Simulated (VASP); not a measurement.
Set up this calculation in VASP 6.6.1, as the native input.

| Property | Result |
| --- | --- |
| Task | single point |
| Functional | LDA |
| Potentials or basis | VASP PAW LDA potentials, release 64 (Y_sv, Na_pv) |
| Cutoff | 500 eV |
| k mesh | 5 × 5 × 5 |
| Occupations | fermi-dirac, width 0.1 eV |
| Spin | no spin polarisation |
| Dipole correction | no |
| Further INCAR settings | ALGO = Normal; EDIFF = 1e-06; NBANDS = 24 |

The structure of Na3Y lies in POSCAR:

```
Na3Y
1.0
    4.9990343197      0.0000000000      0.0000000000
    0.0000000000      4.9990343197      0.0000000000
    0.0000000000      0.0000000000      4.9990343197
Y Na
1 3
Direct
    0.0000000000      0.0000000000      0.0000000000
    0.0000000000      0.5000000000      0.5000000000
    0.5000000000      0.0000000000      0.5000000000
    0.5000000000      0.5000000000      0.0000000000
```

The input as run:

INCAR

```
SYSTEM = Na3Y
PREC = Accurate
ENCUT = 500
EDIFF = 1E-6
ISMEAR = -1
SIGMA = 0.1
LREAL = .FALSE.
LASPH = .TRUE.
NELM = 120
ALGO = Normal
ISIF = 2
LWAVE = .FALSE.
LCHARG = .FALSE.
NBANDS = 24
GGA_COMPAT = .FALSE.
```

KPOINTS

```
regular mesh
0
G
  5 5 5
  0 0 0
```

Potentials or basis: VASP PAW LDA potentials, release 64 (Y_sv, Na_pv).

Run with:

```bash
$ cat potpaw_LDA.64/Y_sv/POTCAR potpaw_LDA.64/Na_pv/POTCAR > POTCAR
$ mpirun -np 1 vasp_std > vasp.out
```

It gave:

```json
{"Pressure": "0.0 GPa", "Band gap on the k mesh": "zero (bands 16 and 17 overlap by 0.21 eV)"}
```

It took 35 s on 1 thread of Intel(R) Xeon(R) Processor (Emerald Rapids), on a shared host, peak memory 0.19 GiB.
